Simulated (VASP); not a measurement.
Set up this calculation in VASP 6.6.1, as the native input.

| Property | Result |
| --- | --- |
| Task | single point |
| Functional | PBE |
| Dispersion | D3(BJ) |
| Potentials or basis | VASP PAW PBE potentials, release 64 (Si) |
| Cutoff | 400 eV |
| k mesh | 15 × 15 × 1 |
| Occupations | gaussian, width 0.1 eV |
| Spin | no spin polarisation |
| Dipole correction | yes |
| Further INCAR settings | ALGO = Normal; EDIFF = 1e-06; NBANDS = 11; NELMDL = -8 |

The structure of Si lies in POSCAR:

```
Si
1.0
    3.9160000000      0.0000000000      0.0000000000
   -1.9580000000      3.3913554812      0.0000000000
    0.0000000000      0.0000000000     28.0000000000
Si
2
Direct
    0.3333333333      0.6666666667      0.5025535714
    0.6666666667      0.3333333333      0.4974464286
```

These files were run (other wordings do the same):

INCAR

```
  ALGO = Normal
  DIPOL = 0.5 0.5 0.500
  EDIFF = 1E-6
  ENCUT = 400
  GGA = PE
  GGA_COMPAT = False
  IDIPOL = 3
  ISIF = 2
  ISMEAR = 0
  IVDW = 12
  LASPH = True
  LCHARG = True
  LDIPOL = True
  LELF = True
  LREAL = False
  LVACPOTAV = True
  LVHAR = True
  LWAVE = False
  NBANDS = 11
  NELM = 120
  NELMDL = -8
  PREC = Accurate
  SIGMA = 0.1
```

KPOINTS

```
k-points
0
Gamma
  15 15 1
```

Potentials or basis: VASP PAW PBE potentials, release 64 (Si).

Run with:

```bash
$ cat potpaw_PBE.64/Si/POTCAR > POTCAR
$ mpirun -np 1 vasp_std > vasp.out
```

It gave:

```json
{
  "Largest force": "0.092 eV/Å",
  "Band gap on the k mesh": "zero (filled and empty bands touch)",
  "Dispersion energy per atom": "-0.184 eV"
}
```

Wall time 4.4 min on 1 thread of Intel Xeon 8481C, with other jobs on the host, peak memory 0.41 GiB.
